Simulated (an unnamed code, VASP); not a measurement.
**CaO in VASP and in the unnamed code**

```
Ca O
1.0
     2.88343    0.00000    0.00000
     0.00000    2.88343    0.00000
     0.00000    0.00000    2.88343
Ca O
1 1
Direct
  0.00000 0.00000 0.00000
  0.50000 0.50000 0.50000
```

Alike in both runs: task single point; functional r2SCAN; k mesh 8 × 8 × 8; occupations gaussian, width 0.05 eV; no spin polarisation.

```csv
,VASP,unnamed code
version,VASP 6.6.1,unnamed code
potentials or method,"VASP PAW PBE potentials, release 64 (Ca_sv, O_h)","scalar-relativistic, plane waves, PAW"
plane-wave cutoff (eV),1480,500
valence electrons in the cell,16,16
```

The unnamed code gave:

- gap on the k mesh at the Fermi level (eV): 3.27
- least direct gap on the mesh (eV): 3.57
- pressure (GPa): 2.6

Question: What did VASP give for the same quantities?

Answer: gap on the k mesh at the Fermi level (eV): 3.28; least direct gap on the mesh (eV): 3.57; pressure (GPa): 3.7.

VASP's potentials were made for PBE, not for r2SCAN.

Run times:

- unnamed code: 1.2 s of wall time on 2 threads of an Arm Neoverse V1, started by `dft run input.yaml --threads 2 --pin off --max-ram 2662MiB --backend cpu --events-out ev --progress --plain --runs-dir out`.

Each run was timed once on a host shared with other jobs, which can slow it. A run may also have computed things that aren't shown. The unnamed code was a development build.
